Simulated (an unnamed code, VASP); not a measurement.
TiH3Br in VASP and in the unnamed code

```
CELL_PARAMETERS angstrom
2.68923 1.55263 3.07270
-2.68923 1.55263 3.07270
0.00000 -3.10526 3.07270
ATOMIC_POSITIONS crystal
Ti 0.00000 0.00000 0.00000
H 0.50000 0.75143 0.24857
H 0.24857 0.50000 0.75143
H 0.75143 0.24857 0.50000
Br 0.50000 0.50000 0.50000
```

Change from the starting cell: species swapped into the NaNO3 type (R32, No. 155).

Alike in both runs: task relaxation of cell and atoms; functional PBE; k mesh 6 × 6 × 6; occupations gaussian, width 0.1 eV; collinear spin.

|  | VASP | unnamed code |
| --- | --- | --- |
| version | VASP 6.6.1 | unnamed code |
| potentials or method | VASP PAW PBE potentials, release 64 (Ti_sv, H, Br) | scalar-relativistic, plane waves, PAW |
| plane-wave cutoff (eV) | 600 | 420 |
| valence electrons in the cell | 22 | 22 |

The unnamed code gave:

| Quantity | Value |
| --- | --- |
| net moment per atom (μB) | 0.00 |
| relaxed volume (Å³/atom) | 10.55 |
| relaxed length of the cell vector where the two differ most in proportion (Å) | 3.779 |

Which values does VASP return?

net moment per atom (μB): 0.00; relaxed volume (Å³/atom): 10.58; relaxed length of the cell vector where the two differ most in proportion (Å): 3.779.

The unnamed code's warnings: seeded moment not kept.

Noted on VASP's run: the volume moved by over 15 %.

Run times:

- unnamed code: 140 s of wall time on 1 thread of an Intel Xeon Platinum 8488C (Sapphire Rapids), started by `dft run input.yaml --threads 1 --pin off --max-ram 2560MiB --backend cpu --events-out ev --progress --plain --runs-dir out`.

Each time is that of a single run on a host shared with other jobs, which can slow it. The unnamed code's time covers its whole relaxation, of 12 steps. The unnamed code was a development build.
